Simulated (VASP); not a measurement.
Write the native input for VASP 6.6.1 that does the following.

| Quantity | Value |
| --- | --- |
| Task | single point |
| Functional | LDA |
| Potentials or basis | VASP PAW LDA potentials, release 64 (Ta_pv, C) |
| Cutoff | 600 eV |
| k mesh | 8 × 8 × 8 |
| Occupations | gaussian, width 0.1 eV |
| Spin | no spin polarisation |
| Dipole correction | no |
| Further INCAR settings | ALGO = Normal; EDIFF = 1e-06; NBANDS = 14 |

The structure of TaC lies in POSCAR:

```
TaC
1.0
    0.0000000000      2.2270000000      2.2270000000
    2.2270000000      0.0000000000      2.2270000000
    2.2270000000      2.2270000000      0.0000000000
Ta C
1 1
Direct
    0.0000000000      0.0000000000      0.0000000000
    0.5000000000      0.5000000000      0.5000000000
```

One way to write it, as run:

INCAR

```
SYSTEM = TaC
PREC = Accurate
ENCUT = 600
EDIFF = 1E-6
ISMEAR = 0
SIGMA = 0.1
LREAL = .FALSE.
LASPH = .TRUE.
NELM = 120
ALGO = Normal
ISIF = 2
LWAVE = .FALSE.
LCHARG = .FALSE.
GGA = CA
NBANDS = 14
GGA_COMPAT = .FALSE.
```

KPOINTS

```
Automatic mesh
0
G
  8 8 8
  0 0 0
```

Potentials or basis: VASP PAW LDA potentials, release 64 (Ta_pv, C).

Run with:

```sh
$ cat potpaw_LDA.64/Ta_pv/POTCAR potpaw_LDA.64/C/POTCAR > POTCAR
$ mpirun -np 1 vasp_std > vasp.out
```

It gave:

The pressure is -7.6 GPa and the band gap on the k mesh is zero (an odd number of electrons rules out a gap without spin polarisation).

Caveat: the cell stands under tension; spin-orbit coupling is left out, which moves the levels of the heavy elements; an odd number of electrons without spin polarisation forces a metal; a magnetic or distorted state may lie lower.

Wall time 39 s on 1 thread of Intel Xeon 8259CL, on a shared host, peak memory 0.12 GiB.
